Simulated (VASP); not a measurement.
Here is a VASP 6.6.1 calculation.

Contents of INCAR:

```
PREC = Accurate
ENCUT = 400
EDIFF = 1E-6
ISMEAR = 0
SIGMA = 0.03
LREAL = F
LASPH = T
NELM = 120
ALGO = Normal
ISIF = 2
LWAVE = F
LCHARG = F
GGA = PE
NBANDS = 86
GGA_COMPAT = F
```

File KPOINTS:

```
regular mesh
0
Gamma
  6 4 2
```

File POSCAR:

```
Cd2SeS
1.0
    4.3863318214      0.0000000000      0.0000000000
    0.0000000000      7.1477029439      0.0000000000
    0.0000000000      0.0000000000     14.5617733843
Cd S Se
8 4 4
Direct
    0.5000000000     -0.0105059616      0.0015658305
    1.0000000000      0.4903956700      0.0776406846
    1.0000000000     -0.0096043300      0.2401472050
    0.5000000000      0.4894940384      0.3162220591
    0.5000000000      0.0061559939      0.4817405197
    1.0000000000      0.5044909194      0.5743587455
    1.0000000000      0.0044909194      0.7434291442
    0.5000000000      0.5061559939      0.8360473700
    0.5000000000      0.6225788967      0.0035136116
    1.0000000000      0.1222041231      0.0749570802
    1.0000000000      0.6222041231      0.2428308095
    0.5000000000      0.1225788967      0.3142742780
    0.5000000000      0.6283784479      0.4875485919
    1.0000000000      0.1283019106      0.5694909824
    1.0000000000      0.6283019106      0.7482969072
    0.5000000000      0.1283784479      0.8302392978
```

Potentials or basis: VASP PAW PBE potentials, release 64 (Cd, S, Se).

Launch:

```bash
$ cat potpaw_PBE.64/Cd/POTCAR potpaw_PBE.64/S/POTCAR potpaw_PBE.64/Se/POTCAR > POTCAR
$ mpirun -np 1 vasp_std > vasp.out
```

(1) What does it give for the largest force?

(2) Estimate the band gap on the k mesh.

(3) Predict the pressure.

## Answers

(1) 0.015 eV/Å.

(2) 0.64 eV.

(3) -1.3 GPa.

Caveat: semilocal functionals underestimate gaps, and a narrow one can read as zero.

Run time: the PBE single point behind this (16 atoms in its input) took 26 min of wall time on one MPI rank of Intel Xeon 8259CL. The host was shared with other jobs, which can slow a run.
